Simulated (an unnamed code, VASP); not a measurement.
## Two plane-wave programs on BaO

```xyz
2
Lattice="0.0000 2.7171 2.7171 2.7171 0.0000 2.7171 2.7171 2.7171 0.0000" Properties=species:S:1:pos:R:3 pbc="T T T"
Ba    0.0000    0.0000    0.0000
O     2.7171    2.7171    2.7171
```

Alike in both runs: functional LDA; k mesh 8 × 8 × 8; occupations gaussian, width 0.02 eV; no spin polarisation.

The unnamed code relaxed the structure, and its values are those at the end. VASP's run is a single point on that final structure, the one shown.

|  | VASP | unnamed code |
| --- | --- | --- |
| version | VASP 6.6.1 | unnamed code |
| potentials or method | VASP PAW LDA potentials, release 64 (Ba_sv, O), cutoff 600 eV | scalar-relativistic, plane waves, PAW |
| valence electrons in the cell | 16 | 16 |

```tsv
	VASP	unnamed code	unnamed code less VASP
gap on the k mesh at the Fermi level (eV)	1.60	1.69	+0.089
least direct gap on the mesh (eV)	1.60	1.69	+0.089
pressure (GPa)	2.2	0.0	-2.19
```

LDA's correlation is that of Perdew and Zunger in VASP and of Perdew and Wang (1992) in the unnamed code.

Neither program's run includes spin-orbit coupling.

Cost of the runs:

- unnamed code: 4.5 s of wall time on 2 threads of an Intel Xeon Platinum 8488C (Sapphire Rapids), started by `dft run input.yaml --threads 2 --pin off --max-ram 5120MiB --backend cpu --events-out ev --progress --plain --runs-dir out`.

Each run was timed once on a shared host, so it is rough. The unnamed code's time covers its whole relaxation, of 8 steps. The unnamed code was a development build. These times show the scale of the cost.
